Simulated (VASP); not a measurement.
# Ta in VASP: further runs, part 2 of 2

VASP 6.6.1.

## Step 3: Single point, r2SCAN

This run uses another cell than the first one, of 19.24 Å³/atom.

Contents of POSCAR:

```
Ta
1.0
   -1.4676319029      1.4676319029      2.2327878402
    1.4676319029     -1.4676319029      2.2327878402
    1.4676319029      1.4676319029     -2.2327878402
Ta
1
Direct
    0.0000000000      0.0000000000      0.0000000000
```

Contents of INCAR.step1:

```
PREC = Accurate ; ENCUT = 550
ISMEAR = 0 ; SIGMA = 0.1
LREAL = F ; LASPH = T
NELM = 120 ; NBANDS = 12
GGA = PE ; ALGO = Normal
EDIFF = 1E-5 ; LWAVE = T
LCHARG = F ; GGA_COMPAT = F
```

Contents of INCAR.step2:

```
PREC = Accurate ; ENCUT = 550
EDIFF = 1E-6 ; ISMEAR = 0
SIGMA = 0.1 ; LREAL = F
LASPH = T ; NELM = 120
ALGO = Normal ; ISIF = 2
LWAVE = F ; LCHARG = F
METAGGA = R2SCAN ; LMIXTAU = T
NBANDS = 12 ; ISTART = 1
GGA_COMPAT = F
```

Contents of KPOINTS:

```
regular mesh
0
Gamma
  8 8 8
```

Potentials or basis: VASP PAW PBE potentials, release 64 (Ta_pv).

Run with:

```sh
$ cat potpaw_PBE.64/Ta_pv/POTCAR > POTCAR
$ cp INCAR.step1 INCAR
$ mpirun -np 1 vasp_std > vasp.out
$ cp INCAR.step2 INCAR
$ mpirun -np 1 vasp_std > vasp.out
```

OUTCAR:

```text
PREC = Accurate
   ENCUT = 550
   EDIFF = 1E-6
   ISMEAR = 0
   LREAL = F
   LASPH = T
   NELM = 120
   ISIF = 2
   METAGGA = R2SCAN
   ISTART = 1

 ion  position               nearest neighbor table
   1  0.000  0.000  0.000-

  LATTYP: Found a body centered tetragonal cell.
 ALAT       =     2.9352638058
 C/A-ratio  =     1.5213541187

  Lattice vectors:

 A1 = (  -1.4676319029,   1.4676319029,   2.2327878402)
 A2 = (   1.4676319029,  -1.4676319029,   2.2327878402)
 A3 = (   1.4676319029,   1.4676319029,  -2.2327878402)

Analysis of symmetry for initial positions (statically):
=====================================================================
 Subroutine PRICEL returns:
 Original cell was already a primitive cell.

 Routine SETGRP: Setting up the symmetry group for a
 body centered tetragonal supercell.

 Subroutine GETGRP returns: Found 16 space group operations
 (whereof 16 operations were pure point group operations)
 out of a pool of 16 trial point group operations.

The static configuration has the point symmetry D_4h.

Analysis of symmetry for dynamics (positions and initial velocities):
=====================================================================
 Subroutine PRICEL returns:
 Original cell was already a primitive cell.

 Routine SETGRP: Setting up the symmetry group for a
 body centered tetragonal supercell.

 Subroutine GETGRP returns: Found 16 space group operations
 (whereof 16 operations were pure point group operations)
 out of a pool of 16 trial point group operations.

The dynamic configuration has the point symmetry D_4h.

 Subroutine INISYM returns: Found 16 space group operations
 (whereof 16 operations are pure point group operations),
 and found     1 'primitive' translations

----------------------------------------------------------------------------------------

                                     Primitive cell

  volume of cell :      19.2372

  direct lattice vectors                    reciprocal lattice vectors
    -1.467631903  1.467631903  2.232787840     0.000000000  0.340684881  0.223935293
     1.467631903 -1.467631903  2.232787840     0.340684881  0.000000000  0.223935293
     1.467631903  1.467631903 -2.232787840     0.340684881  0.340684881  0.000000000

  length of vectors
     3.048479678  3.048479678  3.048479678     0.407692536  0.407692536  0.481801179

  position of ions in fractional coordinates (direct lattice)
     0.000000000  0.000000000  0.000000000

  ion indices of the primitive-cell ions
   primitive index   ion index
                 1           1

----------------------------------------------------------------------------------------

 KPOINTS: regular mesh

Automatic generation of k-mesh.
 Grid dimensions read from file:
 generate k-points for:    8    8    8

 Generating k-lattice:

  Cartesian coordinates                     Fractional coordinates (reciprocal lattice)
     0.000000000  0.042585610  0.027991912     0.125000000  0.000000000 -0.000000000
     0.042585610  0.000000000  0.027991912     0.000000000  0.125000000 -0.000000000
     0.042585610  0.042585610  0.000000000     0.000000000  0.000000000  0.125000000

  Length of vectors
     0.050961567  0.050961567  0.060225147

  Shift w.r.t. Gamma in fractional coordinates (k-lattice)
     0.000000000  0.000000000  0.000000000

 Subroutine IBZKPT returns following result:
 ===========================================

 Found     59 irreducible k-points:

 Following reciprocal coordinates:
            Coordinates               Weight
  0.000000  0.000000  0.000000      1.000000
  0.125000  0.000000 -0.000000      8.000000
  0.250000  0.000000 -0.000000      8.000000
  0.375000  0.000000 -0.000000      8.000000
  0.500000  0.000000 -0.000000      4.000000
  0.125000  0.125000 -0.000000      8.000000
[... 16 lines left out ...]
  0.250000  0.125000  0.125000     16.000000
  0.375000  0.125000  0.125000      8.000000
 [... further k-points ...]
   k-points           NKPTS =     59   k-points in BZ     NKDIM =     59   number of bands    NBANDS=     12
   number of dos      NEDOS =    301   number of ions     NIONS =      1
   total plane-waves  NPLWV =  13824
   dimension x,y,z NGX =    24 NGY =   24 NGZ =   24
   dimension x,y,z NGXF=    48 NGYF=   48 NGZF=   48
   ions per type =               1
   NGX,Y,Z   is equivalent  to a cutoff of  13.09, 13.09, 13.09 a.u.
   NGXF,Y,Z  is equivalent  to a cutoff of  26.18, 26.18, 26.18 a.u.
 SYSTEM =  unknown system
   PREC   = accura    normal or accurate (medium, high low for compatibility)
   ISTART =      1    job   : 0-new  1-cont  2-samecut
   ICHARG =      0    charge: 1-file 2-atom 10-const
   ISPIN  =      1    spin polarized calculation?
   LNONCOLLINEAR =      F non collinear calculations
   LSORBIT =      F    spin-orbit coupling
   LASPH  =      T    aspherical Exc in radial PAW
   ENCUT  =  550.0 eV  40.42 Ry    6.36 a.u.   5.83  5.83  5.83*2*pi/ulx,y,z
   NELM   =    120;   NELMIN=  2; NELMDL=  0     # of ELM steps
   EDIFF  = 0.1E-05   stopping-criterion for ELM
   LREAL  =      F    real-space projection
   EDIFFG = 0.1E-04   stopping-criterion for IOM
   NSW    =      0    number of steps for IOM
   IBRION =     -1    ionic relax: 0-MD 1-quasi-New 2-CG
   NFREE  =      0    steps in history (QN), initial steepest desc. (CG)
   ISIF   =      2    stress and relaxation
   ISYM   =      2    0-nonsym 1-usesym 2-fastsym
   POTIM  = 0.5000    time-step for ionic-motion
   TEBEG  =    0.0;   TEEND  =   0.0 temperature during run
   PSTRESS=    0.0 pullay stress
   NELECT =      11.0000    total number of electrons
   NUPDOWN=      -1.0000    fix difference up-down
   EMIN   =  10.00;   EMAX   =-10.00  energy-range for DOS
   EFERMI =   0.00;   METHOD = LEGACY
   ISMEAR =     0;   SIGMA  =   0.10  broadening in eV -4-tet -1-fermi 0-gaus
   EFERMI_NEDOS =   21; number of points for ismear=-14 and -15
   IALGO  =     38    algorithm
   IMIX   =      4    mixing-type and parameters
     AMIX     =   0.40;   BMIX     =  1.00
     AMIX_MAG =   1.60;   BMIX_MAG =  1.00
  volume/ion in A,a.u.               =      19.24       129.82
  Fermi-wavevector in a.u.,A,eV,Ry     =   1.358809  2.567777 25.121286  1.846362
  Thomas-Fermi vector in A             =   2.485611
   LORBIT       =      0    0 simple, 1 ext, 2 COOP (PROOUT), +10 PAW based schemes
   METAGGA = R2SCAN    functional components
   LHFCALC =     F    Hartree Fock is set to
   AEXX    =    0.0000 exact exchange contribution
   IVDW    =     0    specifies the selected vdW correction
   LEPSILON=     F    determine dielectric tensor
   LRPA    =     F    only Hartree local field effects (RPA)
 non-spin polarized calculation
 Gauss-broadening in eV      SIGMA  =   0.10
  energy-cutoff  :      550.00
  volume of cell :       19.24
 maximum number of plane-waves:       584
   NGX = 11   NGY = 11   NGZ = 11

 number of electron      11.0000001 magnetization

 Free energy of the ion-electron system (eV)
  ---------------------------------------------------
  ext. energy  EPLUGINS =         0.00000000
  ---------------------------------------------------
  free energy    TOTEN  =       -48.35008119 eV

  energy without entropy =      -48.34320159  energy(sigma->0) =      -48.34664139

 E-fermi :   5.1719     XC(G=0): -13.3878

 val. band max:        5.1418122465   @ k =   0.5000   0.2500  -0.0000
 cond. band min:       5.1815168193   @ k =  -0.1250   0.1250   0.0000
 fundamental gap:      0.0397045728
 Fermi energy:         5.1719032086

 k-point     1 :       0.0000    0.0000    0.0000
  band No.  band energies     occupation
      1     -29.7283      2.00000
      2     -29.7054      2.00000
      3     -29.7054      2.00000
      4      -3.2598      2.00000
      5       5.0505      1.91396
      6       6.1080      0.00000
      7       6.1080      0.00000
      8       8.0880      0.00000
      9       9.5521      0.00000
     10      16.5329      0.00000
     11      18.2391      0.00000
     12      21.8825      0.00000
[... 331 lines left out ...]
 k-point    24 :       0.3750    0.1250    0.1250
  band No.  band energies     occupation
      1     -30.5849      2.00000
      2     -30.1125      2.00000
      3     -29.9493      2.00000
      4       2.0018      2.00000
      5       3.4388      2.00000
      6       5.1086      1.62899
      7       6.7250      0.00000
      8      10.4854      0.00000
      9      12.9927      0.00000
     10      14.7679      0.00000
     11      16.5414      0.00000
     12      21.3787      0.00000

 [... further k-points ...]

------------------------ aborting loop because EDIFF is reached ----------------------------------------

  FORCE on cell =-STRESS in cart. coord.  units (eV):
  Direction    XX          YY          ZZ          XY          YZ          ZX
  --------------------------------------------------------------------------------------
  -------------------------------------------------------------------------------------
  Total       -0.8521356     -0.8521356     -0.3583688      0.0000000      0.0000000     -0.0000000
  in kB      -70.9704497    -70.9704497    -29.8468865      0.0000000      0.0000000     -0.0000000
  external PRESSURE =     -57.2625953 kB  Pullay stress =       0.0000000 kB

 VOLUME and BASIS-vectors are now :
 -----------------------------------------------------------------------------
  energy-cutoff  :      550.00
  volume of cell :       19.24
      direct lattice vectors                 reciprocal lattice vectors
    -1.467631903  1.467631903  2.232787840     0.000000000  0.340684881  0.223935293
     1.467631903 -1.467631903  2.232787840     0.340684881  0.000000000  0.223935293
     1.467631903  1.467631903 -2.232787840     0.340684881  0.340684881  0.000000000

 POSITION                                       TOTAL-FORCE (eV/Angst)
 -----------------------------------------------------------------------------------
      0.00000      0.00000      0.00000         0.000000      0.000000     -0.000000
 -----------------------------------------------------------------------------------
    total drift:                                0.000000      0.000000     -0.000000

  FREE ENERGIE OF THE ION-ELECTRON SYSTEM (eV)
  ---------------------------------------------------
  free  energy   TOTEN  =       -48.3500811936 eV

  energy  without entropy=      -48.3432015886  energy(sigma->0) =      -48.34664139
```

Run time: 38 s. Hardware: 1 thread of Intel Xeon 8481C, shared host; peak memory 0.15 GiB.

Results:

```yaml
Free_energy: -48.3501 eV
Pressure: -5.7 GPa
Band_gap_on_the_k_mesh: zero (an odd number of electrons rules out a gap without spin polarisation)
```

Stress tensor (GPa, compression positive):
```
-7.10  0.00  0.00
 0.00 -7.10  0.00
 0.00  0.00 -2.98
```

Caveat: the cell stands under tension; the PAW data sets were made with another functional, which shifts forces and pressure a little; spin-orbit coupling is left out, which moves the levels of the heavy elements.

## Step 4: Single point, r2SCAN

This run uses another cell than the first one, of 18.15 Å³/atom.

Contents of POSCAR:

```
Ta
1.0
    0.0000000000      2.0859058039      2.0859058039
    2.0859058039      0.0000000000      2.0859058039
    2.0859058039      2.0859058039      0.0000000000
Ta
1
Direct
    0.0000000000      0.0000000000      0.0000000000
```

Contents of INCAR.step1:

```
PREC = Accurate
ENCUT = 550
ISMEAR = 0
SIGMA = 0.1
LREAL = F
LASPH = T
NELM = 120
NBANDS = 12
GGA = PE
ALGO = Normal
EDIFF = 1E-5
LWAVE = T
LCHARG = F
GGA_COMPAT = F
```

Contents of INCAR.step2:

```
PREC = Accurate
ENCUT = 550
EDIFF = 1E-6
ISMEAR = 0
SIGMA = 0.1
LREAL = F
LASPH = T
NELM = 120
ALGO = Normal
ISIF = 2
LWAVE = F
LCHARG = F
METAGGA = R2SCAN
LMIXTAU = T
NBANDS = 12
ISTART = 1
GGA_COMPAT = F
```

Contents of KPOINTS:

```
Automatic mesh
0
Gamma
  8 8 8
```

Potentials or basis: VASP PAW PBE potentials, release 64 (Ta_pv).

Run with:

```sh
$ cat potpaw_PBE.64/Ta_pv/POTCAR > POTCAR
$ cp INCAR.step1 INCAR
$ mpirun -np 1 vasp_std > vasp.out
$ cp INCAR.step2 INCAR
$ mpirun -np 1 vasp_std > vasp.out
```

OUTCAR:

```text
PREC = Accurate
   ENCUT = 550
   EDIFF = 1E-6
   ISMEAR = 0
   LREAL = F
   LASPH = T
   NELM = 120
   ISIF = 2
   METAGGA = R2SCAN
   ISTART = 1

 ion  position               nearest neighbor table
   1  0.000  0.000  0.000-

  LATTYP: Found a face centered cubic cell.
 ALAT       =     4.1718116078

  Lattice vectors:

 A1 = (   0.0000000000,   2.0859058039,   2.0859058039)
[... 538 lines left out ...]
     10      15.6108      0.00000
     11      17.2235      0.00000
     12      21.7141      0.00000

 [... further k-points ...]

------------------------ aborting loop because EDIFF is reached ----------------------------------------

  FORCE on cell =-STRESS in cart. coord.  units (eV):
  Direction    XX          YY          ZZ          XY          YZ          ZX
  --------------------------------------------------------------------------------------
  -------------------------------------------------------------------------------------
  Total        0.8569029      0.8569029      0.8569029      0.0000000      0.0000000     -0.0000000
  in kB       75.6359254     75.6359254     75.6359254      0.0000000      0.0000000     -0.0000000
  external PRESSURE =      75.6359254 kB  Pullay stress =       0.0000000 kB

 VOLUME and BASIS-vectors are now :
 -----------------------------------------------------------------------------
  energy-cutoff  :      550.00
  volume of cell :       18.15
      direct lattice vectors                 reciprocal lattice vectors
     0.000000000  2.085905804  2.085905804    -0.239704017  0.239704017  0.239704017
     2.085905804  0.000000000  2.085905804     0.239704017 -0.239704017  0.239704017
     2.085905804  2.085905804  0.000000000     0.239704017  0.239704017 -0.239704017

 POSITION                                       TOTAL-FORCE (eV/Angst)
 -----------------------------------------------------------------------------------
      0.00000      0.00000      0.00000         0.000000      0.000000     -0.000000
 -----------------------------------------------------------------------------------
    total drift:                               -0.000000      0.000000      0.000000

  FREE ENERGIE OF THE ION-ELECTRON SYSTEM (eV)
  ---------------------------------------------------
  free  energy   TOTEN  =       -48.3216888617 eV

  energy  without entropy=      -48.3124637481  energy(sigma->0) =      -48.31707630
```

OSZICAR.step1:

```text
N       E                     dE             d eps       ncg     rms          rms(c)
DAV:   1     0.591719224006E+02    0.59172E+02   -0.60706E+03   704   0.909E+02
DAV:   2    -0.109833803993E+02   -0.70155E+02   -0.68550E+02   796   0.248E+02
DAV:   3    -0.120284369636E+02   -0.10451E+01   -0.10359E+01   836   0.283E+01
DAV:   4    -0.120315528275E+02   -0.31159E-02   -0.31154E-02   784   0.161E+00
DAV:   5    -0.120315636121E+02   -0.10785E-04   -0.10784E-04   812   0.927E-02    0.130E+01
DAV:   6    -0.116615034114E+02    0.37006E+00   -0.28729E-01   828   0.590E+00    0.635E+00
DAV:   7    -0.115438025068E+02    0.11770E+00   -0.34510E-01   792   0.558E+00    0.382E-01
DAV:   8    -0.115424661041E+02    0.13364E-02   -0.98361E-03   780   0.942E-01    0.306E-01
DAV:   9    -0.115422243862E+02    0.24172E-03   -0.51803E-04   796   0.234E-01    0.275E-02
DAV:  10    -0.115422166486E+02    0.77376E-05   -0.11732E-05   596   0.352E-02
   1 F= -.11542217E+02 E0= -.11536717E+02  d E =-.109994E-01
```

Wall time 15 s (1 thread of Intel Xeon 8481C, shared host); peak memory 0.15 GiB.

Results:

* Free energy: -48.3217 eV
* Pressure: 7.6 GPa
* Band gap on the k mesh: zero (an odd number of electrons rules out a gap without spin polarisation)

Levels at points of the mesh, in eV from the Fermi level:
| k point | band 3 | band 4 | band 5 | band 6 | band 7 | band 8 |
| --- | --- | --- | --- | --- | --- | --- |
| (0.00, 0.00, 0.00) | -34.71 | -8.72 | 0.48 | 0.48 | 0.48 | 3.88 |
| (0.50, 0.00, 0.00) | -34.87 | -4.99 | 0.30 | 0.30 | 0.60 | 6.29 |
| (0.50, 0.50, 0.00) | -35.14 | -4.77 | -3.71 | 3.05 | 6.37 | 6.97 |

Caveat: the cell stands under pressure; the PAW data sets were made with another functional, which shifts forces and pressure a little; spin-orbit coupling is left out, which moves the levels of the heavy elements.

## Step 5: Summary

| cell | k mesh | gap on the mesh (eV) | pressure (GPa) |
| --- | --- | --- | --- |
| a = 2.973 Å, angles 60.0°, 1 atom | 6 × 6 × 6 | none | 0.5 |
| a = 3.048 Å, angles 122.4, 122.4, 85.8°, 1 atom | 8 × 8 × 8 | none | -5.7 |
| a = 2.950 Å, angles 60.0°, 1 atom | 8 × 8 × 8 | none | 7.6 |

Alike in all rows: task single point; level r2SCAN; potentials or basis VASP PAW PBE potentials, release 64 (Ta_pv); no spin polarisation; cutoff (eV) 550; smearing gaussian 0.1 eV.

Caveats: some runs use coarse meshes; the PAW data sets were made with another functional, which shifts forces and pressure a little; spin-orbit coupling is left out, which moves the levels of the heavy elements; the cell stands under tension (at least some runs); the cell stands under pressure (at least some runs).

Total energies depend on the potentials used, so only differences within one code and one set of settings carry meaning.

The gap in the log of VASP goes by the Fermi energy; the results here count the filled bands.